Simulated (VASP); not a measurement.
Input of a VASP 6.6.1 run:

Contents of POSCAR:

```
WSeS
1.0
    3.2628297587      0.0000000000      0.0000000000
   -1.6314148794      2.8256934593      0.0000000000
    0.0000000000      0.0000000000     30.5333788144
W S Se
1 1 1
Direct
    0.0000000000      0.0000000000      0.2971836955
    0.3333333333      0.6666666667      0.3465573520
    0.6666666667      0.3333333333      0.2405371113
```

Contents of INCAR.step1:

```
ALGO = Normal
DIPOL = 0.5 0.5 0.295
EDIFF = 1E-5
ENCUT = 400
GGA = PE
GGA_COMPAT = F
IDIPOL = 3
ISIF = 2
ISMEAR = -1
LASPH = T
LCHARG = F
LDIPOL = T
LREAL = F
LWAVE = T
NBANDS = 20
NELM = 120
NELMDL = -8
PREC = Accurate
SIGMA = 0.02
```

File INCAR.step2:

```
ALGO = Normal
DIPOL = 0.5 0.5 0.295
EDIFF = 1E-6
ENCUT = 400
GGA = PE
GGA_COMPAT = F
HFSCREEN = 0.2079
IDIPOL = 3
ISIF = 2
ISMEAR = -1
ISTART = 1
LASPH = T
LCHARG = F
LDIPOL = T
LHFCALC = T
LREAL = F
LWAVE = F
NBANDS = 20
NELM = 120
PREC = Accurate
PRECFOCK = Normal
SIGMA = 0.02
```

Contents of KPOINTS:

```
k-points
0
Gamma
  6 6 1
```

Potentials or basis: VASP PAW PBE potentials, release 64 (W_sv, S, Se).

The run is started by

```bash
$ cat potpaw_PBE.64/W_sv/POTCAR potpaw_PBE.64/S/POTCAR potpaw_PBE.64/Se/POTCAR > POTCAR
$ cp INCAR.step1 INCAR
$ mpirun -np 1 vasp_std > vasp.out
$ cp INCAR.step2 INCAR
$ mpirun -np 1 vasp_std > vasp.out
```

(1) Predict the largest force.

(2) Predict the band gap on the k mesh.

Answers

(1) 0.393 eV/Å.

(2) zero (bands 13 and 14 overlap by 0.96 eV).

Caveat: the k points lie up to 0.37 Å⁻¹ apart, too coarse for converged energies and pressures of a metal; the PAW data sets were made with another functional, which shifts forces and pressure a little; spin-orbit coupling is left out, which moves the levels of the heavy elements.

Timing: the HSE06 single point behind this (3 atoms in its input) took 31 min of wall time on one MPI rank of Intel Xeon 8259CL. The host was shared, so the time is rough.
